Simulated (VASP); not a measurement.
**Cs3BPb4Br12 (a cell with a defect): relaxation of the atoms with PBEsol**

The system is Cs3BPb4Br12 (a cell with a defect).

```
B Cs Pb Br
1.0
    11.76333    0.00000    0.00000
     0.00000   11.76333    0.00000
     0.00000    0.00000   11.76333
B Cs Pb Br
2 6 8 24
Cartesian
  11.7487 11.7590 0.0085
  5.8922 5.9110 5.8927
  11.7594 11.7303 5.8640
  0.0134 5.8860 0.0365
  0.0107 5.8518 5.8878
  5.8894 0.0063 0.0088
  5.8818 0.0210 5.8867
  5.9011 5.9013 11.7504
  2.9673 2.9473 2.9763
  2.9537 2.9296 8.8426
  2.9551 8.8045 2.9416
  2.9742 8.8283 8.8281
  8.8228 2.9196 2.8963
  8.8218 2.9365 8.8177
  8.8207 8.8324 2.9577
  8.8033 8.8460 8.8422
  2.9506 2.9453 0.0169
  2.9257 2.9679 5.9043
  2.9028 8.8334 11.7527
  2.9489 8.8171 5.8582
  8.8244 2.9574 0.0321
  8.8333 2.9608 5.8770
  8.8043 8.8217 0.0080
  8.8151 8.8037 5.8800
  0.0059 2.9084 2.9525
  11.7544 2.9006 8.8014
  0.0173 8.8335 2.8937
  0.0105 8.7950 8.8344
  5.9060 2.9180 2.9323
  5.8822 2.9282 8.7946
  5.8974 8.8055 2.9606
  5.8900 8.8264 8.7909
  2.9621 11.7476 2.9430
  2.9121 0.0128 8.8359
  2.9290 5.8979 2.9349
  2.9521 5.9040 8.8273
  8.8287 0.0029 2.9405
  8.8455 11.7309 8.8304
  8.8111 5.8849 2.9134
  8.8287 5.8619 8.8341
```

```
Program                : VASP 6.6.1
Task                   : relaxation of the atoms
Functional             : PBEsol
Potentials or basis    : VASP PAW PBE potentials, release 64 (B, Cs_sv, Pb_d, Br)
Cutoff                 : 450 eV
k mesh                 : 1 × 1 × 1, shifted
Occupations            : fermi-dirac, width 0.05 eV
Spin                   : no spin polarisation
Dipole correction      : no
Further INCAR settings : LREAL = Auto; ALGO = Normal; EDIFF = 1e-07; ISYM = -1; IBRION = 2; EDIFFG = -0.03; NSW = 100
```

The energy gained by relaxing is 126.7 meV/atom and the ionic steps are 82. The pressure after relaxing is -0.4 GPa and the largest force after relaxing is 0.029 eV/Å. The band gap on the k mesh is 1.95 eV.

Forces in eV/Å, atoms in the order of the input:
```
B    0.003  0.029  0.002
B   -0.018  0.008 -0.014
Cs   0.000 -0.001 -0.014
Cs  -0.010 -0.025  0.010
Cs  -0.005 -0.001 -0.019
Cs  -0.001  0.009  0.007
Cs   0.004 -0.008 -0.017
Cs  -0.003  0.015  0.005
Pb   0.001 -0.010 -0.002
Pb   0.000  0.005  0.012
Pb   0.009  0.000  0.003
Pb   0.005  0.005 -0.003
Pb   0.002 -0.003 -0.018
Pb  -0.004  0.010 -0.001
Pb  -0.016 -0.010 -0.012
Pb   0.007 -0.004  0.010
Br   0.016  0.007  0.002
Br  -0.014 -0.008  0.009
Br   0.008 -0.001  0.002
Br   0.008 -0.001 -0.005
Br  -0.004 -0.009  0.006
Br   0.007  0.015  0.009
Br  -0.004  0.016 -0.009
Br  -0.001  0.004 -0.005
Br  -0.006 -0.012  0.021
Br   0.005  0.008 -0.010
Br   0.003  0.003  0.011
Br   0.020  0.010 -0.010
Br  -0.004  0.000  0.012
Br   0.000 -0.005  0.009
Br  -0.007 -0.010  0.004
Br   0.009 -0.010 -0.016
Br  -0.007 -0.012  0.001
Br   0.020  0.009  0.015
Br   0.003 -0.005  0.004
Br  -0.010 -0.003  0.002
Br  -0.001  0.003  0.004
Br  -0.008 -0.009 -0.013
Br  -0.018 -0.003 -0.005
Br   0.011 -0.008  0.013
```

Stress tensor (GPa, compression positive):
```
-0.41  0.08  0.01
 0.08 -0.46 -0.01
 0.01 -0.01 -0.35
```

The path:
| step | energy change (eV) | largest force (eV/Å) | pressure (GPa) |
| --- | --- | --- | --- |
| 1 | 0.0000 | 0.2657 | -0.48 |
| 4 | -0.0315 | 0.0637 | -0.50 |
| 7 | -0.0368 | 0.1698 | -0.49 |
| 10 | -0.0486 | 0.1446 | -0.50 |
| 13 | -0.1500 | 0.6431 | -0.50 |
| 16 | -0.2548 | 1.0868 | -0.47 |
| 19 | -0.2586 | 1.1097 | -0.46 |
| 22 | -0.2706 | 1.1131 | -0.45 |
| 25 | -0.3112 | 1.0730 | -0.44 |
| 28 | -0.6176 | 0.7017 | -0.44 |
| 31 | -0.6712 | 0.7292 | -0.40 |
| 34 | -1.3651 | 0.9565 | -0.46 |
| 37 | -2.4756 | 1.4162 | -0.29 |
| 40 | -3.5173 | 1.0345 | 0.04 |
| 43 | -4.1561 | 1.1422 | 0.12 |
| 46 | -4.4047 | 0.3319 | -0.08 |
| 49 | -4.6529 | 0.3680 | 0.01 |
| 52 | -4.7841 | 0.2083 | -0.12 |
| 55 | -4.8380 | 0.1797 | -0.13 |
| 58 | -4.8908 | 0.0873 | -0.14 |
| 61 | -4.9186 | 0.1178 | -0.15 |
| 64 | -4.9552 | 0.0802 | -0.18 |
| 67 | -4.9754 | 0.1259 | -0.18 |
| 70 | -5.0024 | 0.0668 | -0.25 |
| 73 | -5.0252 | 0.0874 | -0.30 |
| 76 | -5.0444 | 0.0589 | -0.35 |
| 79 | -5.0556 | 0.0710 | -0.38 |
| 82 | -5.0673 | 0.0292 | -0.41 |

Final structure:
```yaml
crystal:
  lattice:
    - [11.76333, 0.00000, 0.00000]
    - [0.00000, 11.76333, 0.00000]
    - [0.00000, 0.00000, 11.76333]
  atoms:
    - { symbol: B, position: [0.86343, 0.94111, 0.11250] }
    - { symbol: B, position: [0.59178, 0.59147, 0.61106] }
    - { symbol: Cs, position: [0.02460, 0.02753, 0.49202] }
    - { symbol: Cs, position: [0.01914, 0.45198, 0.98074] }
    - { symbol: Cs, position: [0.02233, 0.47517, 0.48318] }
    - { symbol: Cs, position: [0.48263, 0.01155, 0.01733] }
    - { symbol: Cs, position: [0.49925, 0.04986, 0.50238] }
    - { symbol: Cs, position: [0.46942, 0.48140, 0.00148] }
    - { symbol: Pb, position: [0.25611, 0.25108, 0.24253] }
    - { symbol: Pb, position: [0.25356, 0.24106, 0.74224] }
    - { symbol: Pb, position: [0.24311, 0.75331, 0.23658] }
    - { symbol: Pb, position: [0.25005, 0.73997, 0.73461] }
    - { symbol: Pb, position: [0.75893, 0.25612, 0.23722] }
    - { symbol: Pb, position: [0.74992, 0.25323, 0.73805] }
    - { symbol: Pb, position: [0.73054, 0.72929, 0.27621] }
    - { symbol: Pb, position: [0.77256, 0.76960, 0.77184] }
    - { symbol: Br, position: [0.25123, 0.23445, 0.99321] }
    - { symbol: Br, position: [0.25839, 0.25946, 0.49260] }
    - { symbol: Br, position: [0.29573, 0.75892, 0.98250] }
    - { symbol: Br, position: [0.18373, 0.74096, 0.48218] }
    - { symbol: Br, position: [0.75658, 0.27342, 0.98618] }
    - { symbol: Br, position: [0.75181, 0.25131, 0.48622] }
    - { symbol: Br, position: [0.73357, 0.78957, 0.02733] }
    - { symbol: Br, position: [0.76531, 0.69659, 0.52842] }
    - { symbol: Br, position: [0.00706, 0.23119, 0.25427] }
    - { symbol: Br, position: [0.00123, 0.27422, 0.72218] }
    - { symbol: Br, position: [0.96775, 0.82221, 0.22575] }
    - { symbol: Br, position: [0.00684, 0.69613, 0.77847] }
    - { symbol: Br, position: [0.50784, 0.26094, 0.22219] }
    - { symbol: Br, position: [0.50342, 0.21095, 0.76616] }
    - { symbol: Br, position: [0.48400, 0.71256, 0.25690] }
    - { symbol: Br, position: [0.51889, 0.75138, 0.70759] }
    - { symbol: Br, position: [0.29117, 0.00035, 0.26951] }
    - { symbol: Br, position: [0.24937, 0.98994, 0.70495] }
    - { symbol: Br, position: [0.21310, 0.50299, 0.21516] }
    - { symbol: Br, position: [0.26675, 0.49074, 0.76662] }
    - { symbol: Br, position: [0.72591, 0.99251, 0.25687] }
    - { symbol: Br, position: [0.77576, 0.00600, 0.70212] }
    - { symbol: Br, position: [0.81577, 0.50336, 0.23148] }
    - { symbol: Br, position: [0.69424, 0.51841, 0.76517] }
```

Levels at points of the mesh, in eV from the valence-band top:
```tsv
k point	band 167	band 168	band 169	band 170	band 171	band 172	band 173	band 174
(0.25, 0.25, 0.25)	-1.20	-0.91	-0.10	0.00	1.95	2.07	2.25	2.28
```

Wall time 2.3 h on 4 MPI ranks on Intel(R) Xeon(R) Platinum 8488C (Sapphire Rapids) (shared host), peak memory 0.56 GiB a rank.

Caveat: the PAW data sets were made with another functional, which shifts forces and pressure a little; spin-orbit coupling is left out, which moves the levels of the heavy elements.
